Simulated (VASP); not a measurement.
Crystal: BeCdF4.

```xyz
6
Lattice="3.0460 0.0000 0.0000 0.0000 3.0460 0.0000 0.0000 0.0000 8.3771" Properties=species:S:1:pos:R:3 pbc="T T T"
Be    1.5230    1.5230    4.1885
Cd    1.5230    1.5230    0.0000
F     0.0000    0.0000    0.0000
F     0.0000    0.0000    5.9076
F     0.0000    0.0000    2.4695
F     0.0000    0.0000    4.1885
```

The cell was generated, and may not be a known phase.

- Program: VASP 6.6.1
- Task: relaxation of cell and atoms
- Functional: PBE
- Potentials or basis: VASP PAW PBE potentials, release 64 (Be, Cd, F)
- Cutoff: 600 eV
- k mesh: 6 × 6 × 2
- Occupations: gaussian, width 0.1 eV
- Spin: collinear spin
- Starting moments: [0.0, 0.0, 1.0, 1.0, 1.0, 1.0] μB

At the start: pressure 16.8 GPa; volume 12.95 Å³/atom.

Where does the relaxation end?

Over 10 steps the energy falls by 463.8 meV/atom and the volume is 13.88 Å³/atom (+7.1 %); space group P4/mmm (No. 123, to 0.1 Å) before and after; moment 0.00 μB per cell.

The path:
| step | energy change (eV) | largest force (eV/Å) | pressure (GPa) | volume (Å³) |
| --- | --- | --- | --- | --- |
| 1 | 0.0000 | 5.7547 | 16.80 | 77.72 |
| 2 | -2.4889 | 0.6059 | -5.65 | 93.45 |
| 3 | -2.5022 | 0.8064 | -5.00 | 91.87 |
| 4 | -2.6838 | 0.5883 | -1.78 | 86.57 |
| 5 | -2.7085 | 0.4509 | 0.26 | 84.10 |
| 6 | -2.7773 | 0.1668 | 0.74 | 82.39 |
| 7 | -2.7787 | 0.1051 | 0.89 | 82.09 |
| 8 | -2.7824 | 0.0572 | 0.02 | 83.08 |
| 9 | -2.7825 | 0.0486 | -0.13 | 83.24 |
| 10 | -2.7830 | 0.0194 | -0.06 | 83.26 |

Final structure:
```xyz
6
Lattice="3.0053 0.0000 0.0000 0.0000 3.0053 0.0000 0.0000 0.0000 9.2184" Properties=species:S:1:pos:R:3 pbc="T T T"
Be    1.5027    1.5027    4.6092
Cd    1.5027    1.5027    0.0000
F     0.0000    0.0000    0.0000
F     0.0000    3.0053    6.9145
F     0.0000    0.0000    2.3039
F     0.0000    0.0000    4.6092
```

Caveat: the k points lie up to 0.35 Å⁻¹ apart in the final cell.

The PBE cell relaxation behind this (6 atoms in its input) took 7.9 min (wall time) on one MPI rank of virtual AMD Turin. Command: `mpirun -np 1 vasp_std > vasp.out`. The host was shared with other jobs, which can slow a run.
